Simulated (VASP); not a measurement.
# SiC (P6_3mc) in VASP: further runs

Runs on SiC. Level: PBEsol. Tasks: single point.

Program: VASP 6.6.1. These are calculated values, not measurements. Logs are shortened: lines on timing, memory, paths and dates and some standing lists are left out, and cuts for length are marked.

**1. The cell of the first run**

It takes space group P6_3mc (No. 186, hexagonal). Conventional cell: a = 3.392 Å, b = 3.392 Å, c = 5.605 Å, α = 90.00°, β = 90.00°, γ = 120.00°. Within 2.8 Å of Si (site symmetry 3m) lie 4 C at 2.08 to 2.10 Å. C (site symmetry 3m) has 4 Si at 2.08 to 2.10 Å within 2.8 Å.

**2. Single point, PBEsol (Ge replaced by C, lengths x 0.886, strained)**

INCAR reads:

```
SYSTEM = SiC
PREC = Accurate
ENCUT = 600
EDIFF = 1E-6
ISMEAR = 0
SIGMA = 0.1
LREAL = .FALSE.
LASPH = .TRUE.
NELM = 120
ALGO = Normal
ISIF = 2
LWAVE = .FALSE.
LCHARG = .FALSE.
GGA = PS
NBANDS = 16
GGA_COMPAT = .FALSE.
```

KPOINTS reads:

```
regular mesh
0
G
  6 6 4
  0 0 0
```

POSCAR reads:

```
SiC
1.0
    3.3923144618      0.0000000000      0.0000000000
   -1.6961572309      2.9378305015      0.0000000000
    0.0000000000      0.0000000000      5.6046503816
Si C
2 2
Direct
    0.6666666700      0.3333333300      0.8746070000
    0.3333333300      0.6666666700      0.3746070000
    0.6666666700      0.3333333300      0.5003920000
    0.3333333300      0.6666666700      0.0003920000
```

Potentials or basis: VASP PAW PBE potentials, release 64 (Si, C).

Run with:

```bash
$ cat potpaw_PBE.64/Si/POTCAR potpaw_PBE.64/C/POTCAR > POTCAR
$ mpirun -np 1 vasp_std > vasp.out
```

OUTCAR:

```text
SYSTEM = SiC
   PREC = Accurate
   ENCUT = 600
   EDIFF = 1E-6
   ISMEAR = 0
   LREAL = .FALSE.
   LASPH = .TRUE.
   NELM = 120
   ISIF = 2
   GGA = PS

 ion  position               nearest neighbor table
   1  0.667  0.333  0.875-   4 2.08   4 2.08   4 2.08   3 2.10
   2  0.333  0.667  0.375-   3 2.08   3 2.08   3 2.08   4 2.10
   3  0.667  0.333  0.500-   2 2.08   2 2.08   2 2.08   1 2.10
   4  0.333  0.667  0.000-   1 2.08   1 2.08   1 2.08   2 2.10

  LATTYP: Found a hexagonal cell.
 ALAT       =     3.3923144618
 C/A-ratio  =     1.6521612146

  Lattice vectors:

 A1 = (   3.3923144618,   0.0000000000,   0.0000000000)
 A2 = (  -1.6961572309,   2.9378305015,   0.0000000000)
 A3 = (   0.0000000000,   0.0000000000,   5.6046503816)

Analysis of symmetry for initial positions (statically):
=====================================================================
 Subroutine PRICEL returns:
 Original cell was already a primitive cell.

 Routine SETGRP: Setting up the symmetry group for a
 hexagonal supercell.

 Subroutine GETGRP returns: Found 12 space group operations
 (whereof  6 operations were pure point group operations)
 out of a pool of 24 trial point group operations.

The static configuration has the point symmetry C_3v.
 The point group associated with its full space group is C_6v.

Analysis of symmetry for dynamics (positions and initial velocities):
=====================================================================
 Subroutine PRICEL returns:
 Original cell was already a primitive cell.

 Routine SETGRP: Setting up the symmetry group for a
 hexagonal supercell.

 Subroutine GETGRP returns: Found 12 space group operations
 (whereof  6 operations were pure point group operations)
 out of a pool of 24 trial point group operations.

The dynamic configuration has the point symmetry C_3v.
 The point group associated with its full space group is C_6v.

 Subroutine INISYM returns: Found 12 space group operations
 (whereof  6 operations are pure point group operations),
 and found     1 'primitive' translations

----------------------------------------------------------------------------------------

                                     Primitive cell

  volume of cell :      55.8562

  direct lattice vectors                    reciprocal lattice vectors
     3.392314462  0.000000000  0.000000000     0.294783992  0.170193617  0.000000000
    -1.696157231  2.937830502  0.000000000     0.000000000  0.340387235  0.000000000
     0.000000000  0.000000000  5.604650382     0.000000000  0.000000000  0.178423261
[... 88 lines left out ...]
   IBRION =     -1    ionic relax: 0-MD 1-quasi-New 2-CG
   NFREE  =      0    steps in history (QN), initial steepest desc. (CG)
   ISIF   =      2    stress and relaxation
   ISYM   =      2    0-nonsym 1-usesym 2-fastsym
   POTIM  = 0.5000    time-step for ionic-motion
   TEBEG  =    0.0;   TEEND  =   0.0 temperature during run
   PSTRESS=    0.0 pullay stress
   NELECT =      16.0000    total number of electrons
   NUPDOWN=      -1.0000    fix difference up-down
   EMIN   =  10.00;   EMAX   =-10.00  energy-range for DOS
   EFERMI =   0.00;   METHOD = LEGACY
   ISMEAR =     0;   SIGMA  =   0.10  broadening in eV -4-tet -1-fermi 0-gaus
   EFERMI_NEDOS =   21; number of points for ismear=-14 and -15
   IALGO  =     38    algorithm
   IMIX   =      4    mixing-type and parameters
     AMIX     =   0.40;   BMIX     =  1.00
     AMIX_MAG =   1.60;   BMIX_MAG =  1.00
  volume/ion in A,a.u.               =      13.96        94.23
  Fermi-wavevector in a.u.,A,eV,Ry     =   1.079173  2.039341 15.845538  1.164614
  Thomas-Fermi vector in A             =   2.215131
   LORBIT       =      0    0 simple, 1 ext, 2 COOP (PROOUT), +10 PAW based schemes
   GGA     = PS    functional components
   LHFCALC =     F    Hartree Fock is set to
   AEXX    =    0.0000 exact exchange contribution
   IVDW    =     0    specifies the selected vdW correction
   LEPSILON=     F    determine dielectric tensor
   LRPA    =     F    only Hartree local field effects (RPA)
 non-spin polarized calculation
 Gauss-broadening in eV      SIGMA  =   0.10
  energy-cutoff  :      600.00
  volume of cell :       55.86
 maximum number of plane-waves:      1882
 NGX is ok and might be reduce to    28

 number of electron      16.0000000 magnetization

 Free energy of the ion-electron system (eV)
  ---------------------------------------------------
  ext. energy  EPLUGINS =         0.00000000
  ---------------------------------------------------
  free energy    TOTEN  =       -29.70879725 eV

  energy without entropy =      -29.70879725  energy(sigma->0) =      -29.70879725

 E-fermi :   5.5762     XC(G=0): -10.2509

 val. band max:        5.1576360529   @ k =   0.0000   0.0000   0.0000
 cond. band min:       7.3704032598   @ k =   0.5000  -0.0000   0.0000
 fundamental gap:      2.2127672068
 Fermi energy:         5.5761760539

 k-point     1 :       0.0000    0.0000    0.0000
  band No.  band energies     occupation
      1      -8.2474      2.00000
      2      -5.6705      2.00000
      3      -2.1360      2.00000
      4       4.0293      2.00000
      5       4.0293      2.00000
      6       4.9836      2.00000
[... 376 lines left out ...]
      3      -1.7954      2.00000
      4      -1.7954      2.00000
      5       0.8115      2.00000
      6       0.8115      2.00000
[... 8 lines left out ...]
     15      14.5406      0.00000
     16      14.5406      0.00000

------------------------ aborting loop because EDIFF is reached ----------------------------------------

  FORCE on cell =-STRESS in cart. coord.  units (eV):
  Direction    XX          YY          ZZ          XY          YZ          ZX
  --------------------------------------------------------------------------------------
  -------------------------------------------------------------------------------------
  Total      -12.4812783    -12.4812783    -12.9407176      0.0000000     -0.0000000      0.0000000
  in kB     -358.0125757   -358.0125756   -371.1911189      0.0000000     -0.0000000      0.0000000
  external PRESSURE =    -362.4054234 kB  Pullay stress =       0.0000000 kB

 VOLUME and BASIS-vectors are now :
 -----------------------------------------------------------------------------
  energy-cutoff  :      600.00
  volume of cell :       55.86
      direct lattice vectors                 reciprocal lattice vectors
     3.392314462  0.000000000  0.000000000     0.294783992  0.170193617  0.000000000
    -1.696157231  2.937830502  0.000000000     0.000000000  0.340387235  0.000000000
     0.000000000  0.000000000  5.604650382     0.000000000  0.000000000  0.178423261

 POSITION                                       TOTAL-FORCE (eV/Angst)
 -----------------------------------------------------------------------------------
      1.69616      0.97928      4.90187         0.000000      0.000000      0.156251
     -0.00000      1.95855      2.09954         0.000000     -0.000000      0.156251
      1.69616      0.97928      2.80452        -0.000000      0.000000     -0.156251
     -0.00000      1.95855      0.00220         0.000000     -0.000000     -0.156251
 -----------------------------------------------------------------------------------
    total drift:                                0.000001     -0.000000      0.000102

  FREE ENERGIE OF THE ION-ELECTRON SYSTEM (eV)
  ---------------------------------------------------
  free  energy   TOTEN  =       -29.7087972515 eV

  energy  without entropy=      -29.7087972515  energy(sigma->0) =      -29.70879725
```

OSZICAR:

```text
N       E                     dE             d eps       ncg     rms          rms(c)
DAV:   1     0.297963551188E+02    0.29796E+02   -0.74689E+03   672   0.981E+02
DAV:   2    -0.285071814593E+02   -0.58304E+02   -0.52607E+02   992   0.148E+02
DAV:   3    -0.319331479709E+02   -0.34260E+01   -0.34013E+01   920   0.338E+01
DAV:   4    -0.319700873491E+02   -0.36939E-01   -0.36933E-01   800   0.430E+00
DAV:   5    -0.319705753552E+02   -0.48801E-03   -0.48800E-03   872   0.474E-01    0.876E+00
DAV:   6    -0.297372400068E+02    0.22333E+01   -0.44118E+00   840   0.124E+01    0.378E+00
DAV:   7    -0.297371034204E+02    0.13659E-03   -0.57405E-01   760   0.424E+00    0.193E+00
DAV:   8    -0.297113389265E+02    0.25764E-01   -0.32845E-02   736   0.123E+00    0.437E-01
DAV:   9    -0.297085303949E+02    0.28085E-02   -0.43676E-03   936   0.451E-01    0.121E-01
DAV:  10    -0.297087964705E+02   -0.26608E-03   -0.99206E-04   728   0.172E-01    0.524E-02
DAV:  11    -0.297087972053E+02   -0.73484E-06   -0.89309E-05   848   0.603E-02    0.109E-02
DAV:  12    -0.297087972515E+02   -0.46171E-07   -0.90316E-06   840   0.196E-02
   1 F= -.29708797E+02 E0= -.29708797E+02  d E =-.193328E-10
```

It took 21 s on 1 thread of AMD EPYC 7R43 (Zen 3), shared host; peak memory 0.15 GiB.

What came out:

* Free energy: -29.7088 eV
* Pressure: -36.2 GPa
* Largest force: 0.156 eV/Å
* Band gap on the k mesh: 2.21 eV (least direct gap 2.55 eV)

Forces in eV/Å, atoms in the order of the input:
```
Si   0.000  0.000  0.156
Si   0.000  0.000  0.156
C    0.000  0.000 -0.156
C    0.000  0.000 -0.156
```

Caveat: the cell differs from its parent crystal (Ge replaced by C, lengths x 0.886, strained); the cell stands under tension; the PAW data sets were made with another functional, which shifts forces and pressure a little. A k mesh can miss the band edges.

**3. Single point, PBEsol (Ge replaced by C, lengths x 0.886, strained)**

INCAR, as its differences from that of step 2:

```diff
@@ -5,3 +5,3 @@
 ISMEAR = 0
-SIGMA = 0.1
+SIGMA = 0.02
 LREAL = .FALSE.
@@ -12,4 +12,6 @@
 LWAVE = .FALSE.
-LCHARG = .FALSE.
+LCHARG = .TRUE.
 GGA = PS
+LELF = .TRUE.
+LVHAR = .TRUE.
 NBANDS = 16
```

KPOINTS reads:

```
Automatic mesh
0
G
  9 9 6
  0 0 0
```

POSCAR is that of step 2.

Potentials or basis: VASP PAW PBE potentials, release 64 (Si, C).

Run with:

```bash
$ cat potpaw_PBE.64/Si/POTCAR potpaw_PBE.64/C/POTCAR > POTCAR
$ mpirun -np 1 vasp_std > vasp.out
```

Run time: 47 s. Hardware: 1 thread of AMD EPYC 7R43 (Zen 3), shared host; peak memory 0.17 GiB.

The run converged. Its results:

```
Free energy            : -29.7204 eV
Pressure               : -36.2 GPa
Largest force          : 0.153 eV/Å
Band gap on the k mesh : 2.15 eV (least direct gap 2.55 eV)
```

Forces on the atoms (eV/Å):
```
Si   0.000  0.000  0.153
Si   0.000  0.000  0.153
C    0.000  0.000 -0.153
C    0.000  0.000 -0.153
```

Stress tensor (GPa, compression positive):
```
-35.82   0.00   0.00
  0.00 -35.82   0.00
  0.00   0.00 -37.02
```

Levels at points of the mesh, in eV from the valence-band top:
```tsv
k point	band 6	band 7	band 8	band 9	band 10	band 11
(0.00, 0.00, 0.00)	-0.17	0.00	0.00	2.55	2.85	5.08
(0.00, 0.00, 0.50)	-0.62	-0.62	-0.62	3.44	3.44	5.83
```

Caveat: the cell differs from its parent crystal (Ge replaced by C, lengths x 0.886, strained); the cell stands under tension; the PAW data sets were made with another functional, which shifts forces and pressure a little. A k mesh can miss the band edges.
